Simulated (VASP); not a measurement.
## PdF (rocksalt type): single point with LDA

Crystal: PdF (rocksalt type).

```
CELL_PARAMETERS angstrom
0.00000 2.16614 2.16614
2.16614 0.00000 2.16614
2.16614 2.16614 0.00000
ATOMIC_POSITIONS crystal
Pd 0.00000 0.00000 0.00000
F 0.50000 0.50000 0.50000
```

- Program: VASP 6.6.1
- Task: single point
- Functional: LDA
- Potentials or basis: VASP PAW LDA potentials, release 64 (Pd, F)
- Cutoff: 600 eV
- k mesh: 16 × 16 × 16
- Occupations: fermi-dirac, width 0.05 eV
- Spin: no spin polarisation

* Pressure: 46.8 GPa
* Band gap on the k mesh: zero (an odd number of electrons rules out a gap without spin polarisation)

Levels at points of the mesh, in eV from the Fermi level:
| k point | band 6 | band 7 | band 8 | band 9 | band 10 | band 11 | band 12 | band 13 |
| --- | --- | --- | --- | --- | --- | --- | --- | --- |
| (0.00, 0.00, 0.00) | -2.91 | -2.91 | -2.18 | -2.18 | -1.56 | 14.17 | 21.22 | 21.22 |
| (0.50, 0.00, 0.00) | -1.38 | -1.38 | 0.64 | 0.64 | 4.02 | 7.85 | 14.25 | 14.25 |
| (0.50, 0.50, 0.00) | -1.60 | -1.37 | -0.68 | -0.68 | 6.99 | 7.00 | 14.65 | 14.65 |

It took 77 s on 1 thread of Intel Xeon 8481C (shared host), peak memory 0.17 GiB.

Caveat: the cell stands under pressure; an odd number of electrons without spin polarisation forces a metal; a magnetic or distorted state may lie lower.
